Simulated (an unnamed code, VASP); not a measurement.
**One calculation of Re, two programs**

```xyz
6
Lattice="4.0678 2.3485 1.6289 -4.0678 2.3485 1.6289 0.0000 -4.6971 1.6289" Properties=species:S:1:pos:R:3 pbc="T T T"
Re    0.7593    1.3151    1.2216
Re   -1.5185    0.0000    1.2216
Re    0.7593   -1.3151    1.2216
Re   -0.7593   -1.3151    3.6649
Re    1.5185    0.0000    3.6649
Re   -0.7593    1.3151    3.6649
```

Alike in both runs: functional PBE; k mesh 9 × 9 × 9; occupations gaussian, width 0.1 eV; no spin polarisation.

The unnamed code relaxed the structure, and its values are those at the end. VASP's run is a single point on that final structure, the one shown.

```csv
,VASP,unnamed code
version,VASP 6.6.1,unnamed code
potentials or method,"VASP PAW PBE potentials, release 64 (Re)","scalar-relativistic, plane waves, PAW"
plane-wave cutoff (eV),520,420
valence electrons in the cell,42,90
```

|  | VASP | unnamed code | unnamed code less VASP |
| --- | --- | --- | --- |
| gap on the k mesh at the Fermi level (eV) | none | none | - |
| pressure (GPa) | -0.6 | 0.0 | +0.60 |

A gap of «none» marks a metal or a gap that the smearing closes. VASP's potentials hold 42 valence electrons a cell and the unnamed code's 90, so a difference there can come from the potentials and not from the codes.

Spin-orbit coupling is off throughout.
